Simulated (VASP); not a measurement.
# TiN (Fm-3m) in VASP: single point with PBE

Aim: the single point of TiN with PBE.

All numbers are computed with VASP 6.6.1; they aren't measurements. Logs are shortened: lines on timing, memory, paths and dates and some standing lists are left out, and cuts for length are marked.

## (1) The cell of the first run

The structure is cubic, space group Fm-3m (No. 225). The conventional cell has a = 4.296 Å, b = 4.296 Å, c = 4.296 Å, α = 90.00°, β = 90.00°, γ = 90.00°. Within 2.8 Å of Ti (site symmetry m-3m) lie 6 N at 2.15 Å. N (site symmetry m-3m) has 6 Ti at 2.15 Å within 2.8 Å.

## (2) Single point, PBE

INCAR

```
ALGO     = Normal         # electronic algorithm
EDIFF    = 1E-6           # SCF threshold, eV
ENCUT    = 600            # plane-wave cutoff, eV
GGA      = PE             # functional
GGA_COMPAT= F            
ISIF     = 2              # what is computed and relaxed
ISMEAR   = 0              # smearing method
LASPH    = T              # aspherical terms in the spheres
LCHARG   = F              # write CHGCAR
LREAL    = F              # projectors in reciprocal space
LWAVE    = F              # write WAVECAR
NBANDS   = 16             # bands
NELM     = 120            # most SCF steps
PREC     = Accurate       # precision mode
SIGMA    = 0.1            # smearing width, eV
```

KPOINTS

```
k-points
0
Gamma
  8 8 8
```

POSCAR

```
TiN
1.0
    0.0000000000      2.1478187676      2.1478187676
    2.1478187676      0.0000000000      2.1478187676
    2.1478187676      2.1478187676      0.0000000000
Ti N
1 1
Direct
    0.5000000000      0.5000000000      0.5000000000
    0.0000000000      0.0000000000      0.0000000000
```

Potentials or basis: VASP PAW PBE potentials, release 64 (Ti_sv, N).

Run with:

```sh
cat potpaw_PBE.64/Ti_sv/POTCAR potpaw_PBE.64/N/POTCAR > POTCAR
mpirun -np 1 vasp_std > vasp.out
```

OUTCAR:

```text
EDIFF = 1E-6
   ENCUT = 600
   GGA = PE
   ISIF = 2
   ISMEAR = 0
   LASPH = T
   LREAL = F
   NELM = 120
   PREC = Accurate

 ion  position               nearest neighbor table
   1  0.500  0.500  0.500-   2 2.15   2 2.15   2 2.15   2 2.15   2 2.15   2 2.15
   2  0.000  0.000  0.000-   1 2.15   1 2.15   1 2.15   1 2.15   1 2.15   1 2.15

  LATTYP: Found a face centered cubic cell.
 ALAT       =     4.2956375352

  Lattice vectors:

 A1 = (   0.0000000000,   2.1478187676,   2.1478187676)
 A2 = (   2.1478187676,   0.0000000000,   2.1478187676)
 A3 = (   2.1478187676,   2.1478187676,   0.0000000000)

Analysis of symmetry for initial positions (statically):
=====================================================================
 Subroutine PRICEL returns:
 Original cell was already a primitive cell.

 Routine SETGRP: Setting up the symmetry group for a
 face centered cubic supercell.

 Subroutine GETGRP returns: Found 48 space group operations
 (whereof 48 operations were pure point group operations)
 out of a pool of 48 trial point group operations.

The static configuration has the point symmetry O_h .

Analysis of symmetry for dynamics (positions and initial velocities):
=====================================================================
 Subroutine PRICEL returns:
 Original cell was already a primitive cell.

 Routine SETGRP: Setting up the symmetry group for a
 face centered cubic supercell.

 Subroutine GETGRP returns: Found 48 space group operations
 (whereof 48 operations were pure point group operations)
 out of a pool of 48 trial point group operations.

The dynamic configuration has the point symmetry O_h .

 Subroutine INISYM returns: Found 48 space group operations
 (whereof 48 operations are pure point group operations),
 and found     1 'primitive' translations

----------------------------------------------------------------------------------------

                                     Primitive cell

  volume of cell :      19.8163

  direct lattice vectors                    reciprocal lattice vectors
     0.000000000  2.147818768  2.147818768    -0.232794316  0.232794316  0.232794316
     2.147818768  0.000000000  2.147818768     0.232794316 -0.232794316  0.232794316
     2.147818768  2.147818768  0.000000000     0.232794316  0.232794316 -0.232794316

  length of vectors
     3.037474431  3.037474431  3.037474431     0.403211582  0.403211582  0.403211582

[... 79 lines left out ...]
   NELM   =    120;   NELMIN=  2; NELMDL= -5     # of ELM steps
   EDIFF  = 0.1E-05   stopping-criterion for ELM
   LREAL  =      F    real-space projection
   EDIFFG = 0.1E-04   stopping-criterion for IOM
   NSW    =      0    number of steps for IOM
   IBRION =     -1    ionic relax: 0-MD 1-quasi-New 2-CG
   NFREE  =      0    steps in history (QN), initial steepest desc. (CG)
   ISIF   =      2    stress and relaxation
   ISYM   =      2    0-nonsym 1-usesym 2-fastsym
   POTIM  = 0.5000    time-step for ionic-motion
   TEBEG  =    0.0;   TEEND  =   0.0 temperature during run
   PSTRESS=    0.0 pullay stress
   NELECT =      17.0000    total number of electrons
   NUPDOWN=      -1.0000    fix difference up-down
   EMIN   =  10.00;   EMAX   =-10.00  energy-range for DOS
   EFERMI =   0.00;   METHOD = LEGACY
   ISMEAR =     0;   SIGMA  =   0.10  broadening in eV -4-tet -1-fermi 0-gaus
   EFERMI_NEDOS =   21; number of points for ismear=-14 and -15
   IALGO  =     38    algorithm
   IMIX   =      4    mixing-type and parameters
     AMIX     =   0.40;   BMIX     =  1.00
     AMIX_MAG =   1.60;   BMIX_MAG =  1.00
  volume/ion in A,a.u.               =       9.91        66.86
  Fermi-wavevector in a.u.,A,eV,Ry     =   1.555548  2.939560 32.922433  2.419731
  Thomas-Fermi vector in A             =   2.659473
   LORBIT       =      0    0 simple, 1 ext, 2 COOP (PROOUT), +10 PAW based schemes
   GGA     = PE    functional components
   LHFCALC =     F    Hartree Fock is set to
   AEXX    =    0.0000 exact exchange contribution
   IVDW    =     0    specifies the selected vdW correction
   LEPSILON=     F    determine dielectric tensor
   LRPA    =     F    only Hartree local field effects (RPA)
 non-spin polarized calculation
 Gauss-broadening in eV      SIGMA  =   0.10
  energy-cutoff  :      600.00
  volume of cell :       19.82
 maximum number of plane-waves:       684
   NGX = 13   NGY = 13   NGZ = 13

 number of electron      17.0000002 magnetization

 Free energy of the ion-electron system (eV)
  ---------------------------------------------------
  ext. energy  EPLUGINS =         0.00000000
  ---------------------------------------------------
  free energy    TOTEN  =       -19.61380582 eV

  energy without entropy =      -19.60515961  energy(sigma->0) =      -19.60948271

 E-fermi :  10.9542     XC(G=0): -12.8114

 val. band max:       10.9153194445   @ k =   0.1250   0.0000   0.0000
 cond. band min:      10.9554585950   @ k =   0.3750   0.1250   0.0000
 fundamental gap:      0.0401391505
 Fermi energy:        10.9542030554

 k-point     1 :       0.0000    0.0000    0.0000
  band No.  band energies     occupation
      1     -46.9763      2.00000
      2     -22.9822      2.00000
      3     -22.9822      2.00000
      4     -22.9822      2.00000
      5      -5.9304      2.00000
      6       8.9426      2.00000
[... 433 lines left out ...]
      3     -23.1698      2.00000
      4     -23.0786      2.00000
      5      -3.8866      2.00000
      6       4.0130      2.00000
[... 8 lines left out ...]
     15      23.3436      0.00000
     16      24.1659      0.00000

 [... further k-points ...]

------------------------ aborting loop because EDIFF is reached ----------------------------------------

  FORCE on cell =-STRESS in cart. coord.  units (eV):
  Direction    XX          YY          ZZ          XY          YZ          ZX
  --------------------------------------------------------------------------------------
  -------------------------------------------------------------------------------------
  Total       -1.0306181     -1.0306181     -1.0306181     -0.0000000     -0.0000000     -0.0000000
  in kB      -83.3269412    -83.3269412    -83.3269412     -0.0000000     -0.0000000     -0.0000000
  external PRESSURE =     -83.3269412 kB  Pullay stress =       0.0000000 kB

 VOLUME and BASIS-vectors are now :
 -----------------------------------------------------------------------------
  energy-cutoff  :      600.00
  volume of cell :       19.82
      direct lattice vectors                 reciprocal lattice vectors
     0.000000000  2.147818768  2.147818768    -0.232794316  0.232794316  0.232794316
     2.147818768  0.000000000  2.147818768     0.232794316 -0.232794316  0.232794316
     2.147818768  2.147818768  0.000000000     0.232794316  0.232794316 -0.232794316

 POSITION                                       TOTAL-FORCE (eV/Angst)
 -----------------------------------------------------------------------------------
      2.14782      2.14782      2.14782         0.000000      0.000000      0.000000
      0.00000      0.00000      0.00000        -0.000000     -0.000000     -0.000000
 -----------------------------------------------------------------------------------
    total drift:                                0.000000     -0.000000      0.000000

  FREE ENERGIE OF THE ION-ELECTRON SYSTEM (eV)
  ---------------------------------------------------
  free  energy   TOTEN  =       -19.6138058189 eV

  energy  without entropy=      -19.6051596056  energy(sigma->0) =      -19.60948271
```

OSZICAR:

```text
N       E                     dE             d eps       ncg     rms          rms(c)
DAV:   1     0.145138275089E+03    0.14514E+03   -0.90229E+03   928   0.139E+03
DAV:   2    -0.127747896209E+02   -0.15791E+03   -0.14735E+03  1040   0.367E+02
DAV:   3    -0.244952886694E+02   -0.11720E+02   -0.11602E+02  1536   0.944E+01
DAV:   4    -0.248395723806E+02   -0.34428E+00   -0.34417E+00  1080   0.129E+01
DAV:   5    -0.248457440087E+02   -0.61716E-02   -0.61714E-02  1136   0.158E+00    0.174E+01
DAV:   6    -0.200726300277E+02    0.47731E+01   -0.13485E+01  1224   0.533E+01    0.689E+00
DAV:   7    -0.196638303910E+02    0.40880E+00   -0.17858E+00  1104   0.170E+01    0.460E+00
DAV:   8    -0.199466874723E+02   -0.28286E+00   -0.12578E+00  1184   0.166E+01    0.622E+00
DAV:   9    -0.196276633337E+02    0.31902E+00   -0.41378E-01  1016   0.997E+00    0.166E+00
DAV:  10    -0.196182395465E+02    0.94238E-02   -0.36229E-02  1120   0.213E+00    0.557E-01
DAV:  11    -0.196139194117E+02    0.43201E-02   -0.54605E-03  1360   0.101E+00    0.191E-01
DAV:  12    -0.196137968125E+02    0.12260E-03   -0.60402E-04  1112   0.264E-01    0.287E-02
DAV:  13    -0.196138077518E+02   -0.10939E-04   -0.38892E-05  1040   0.572E-02    0.251E-02
DAV:  14    -0.196138057907E+02    0.19611E-05   -0.50482E-06  1136   0.267E-02    0.349E-03
DAV:  15    -0.196138058189E+02   -0.28205E-07   -0.23732E-07   552   0.479E-03
   1 F= -.19613806E+02 E0= -.19609483E+02  d E =-.864621E-02
```

stdout:

```text
POSCAR found type information on POSCAR TiN
 POSCAR found :  2 types and       2 ions
 scaLAPACK will be used
 LDA part: xc-table for (Slater+PW92), standard interpolation
 POSCAR, INCAR and KPOINTS ok, starting setup
 FFT: planning ... GRIDC
 FFT: planning ... GRID_SOFT
 FFT: planning ... GRID
 WAVECAR not read
 entering main loop
```

Wall time 12 s (1 thread of Intel Xeon 8481C, shared host); peak memory 0.14 GiB.

What came out:

| Property | Result |
| --- | --- |
| Free energy | -19.6138 eV |
| Pressure | -8.3 GPa |
| Band gap on the k mesh | zero (an odd number of electrons rules out a gap without spin polarisation) |

Caveat: the cell stands under tension; an odd number of electrons without spin polarisation forces a metal; a magnetic or distorted state may lie lower.

The gap in the log of VASP goes by the Fermi energy; the results here count the filled bands.